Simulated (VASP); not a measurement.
A run of VASP 6.6.1 is set up as follows.

File POSCAR:

```
GaAs
1.0
    0.0000000000      2.8330850947      2.8330850947
    2.8330850947      0.0000000000      2.8330850947
    2.8330850947      2.8330850947      0.0000000000
Ga As
1 1
Direct
    0.0000000000      0.0000000000      0.0000000000
    0.2500000000      0.2500000000      0.2500000000
```

Contents of INCAR.step1:

```
ALGO = Normal ; EDIFF = 1E-5
ENCUT = 550 ; GGA = PE
GGA_COMPAT = False ; ISMEAR = 0
LASPH = True ; LCHARG = False
LREAL = False ; LWAVE = True
NBANDS = 16 ; NELM = 120
PREC = Accurate ; SIGMA = 0.01
```

The input INCAR.step2:

```
ALGO = Normal ; EDIFF = 1E-6
ENCUT = 550 ; GGA_COMPAT = False
ISIF = 2 ; ISMEAR = 0
ISTART = 1 ; LASPH = True
LCHARG = False ; LMIXTAU = True
LREAL = False ; LWAVE = False
METAGGA = R2SCAN ; NBANDS = 16
NELM = 120 ; PREC = Accurate
SIGMA = 0.01
```

Contents of KPOINTS:

```
k-points
0
Gamma
  4 4 4
```

Potentials or basis: VASP PAW PBE potentials, release 64 (Ga_d, As).

Command:

```sh
$ cat potpaw_PBE.64/Ga_d/POTCAR potpaw_PBE.64/As/POTCAR > POTCAR
$ cp INCAR.step1 INCAR
$ mpirun -np 1 vasp_std > vasp.out
$ cp INCAR.step2 INCAR
$ mpirun -np 1 vasp_std > vasp.out
```

Question: Predict the band gap on the k mesh.

Answer: 0.94 eV, direct.

Question: Predict the pressure.

Answer: 0.4 GPa.

Caveat: the k points lie up to 0.48 Å⁻¹ apart; the PAW data sets were made with another functional, which shifts forces and pressure a little. r2SCAN opens gaps a little over a GGA but as a rule still falls short of measured ones.

Timing: the r2SCAN single point behind this (2 atoms in its input) took 39 s on one MPI rank of Intel Xeon 6975P-C. The host was shared with other jobs.
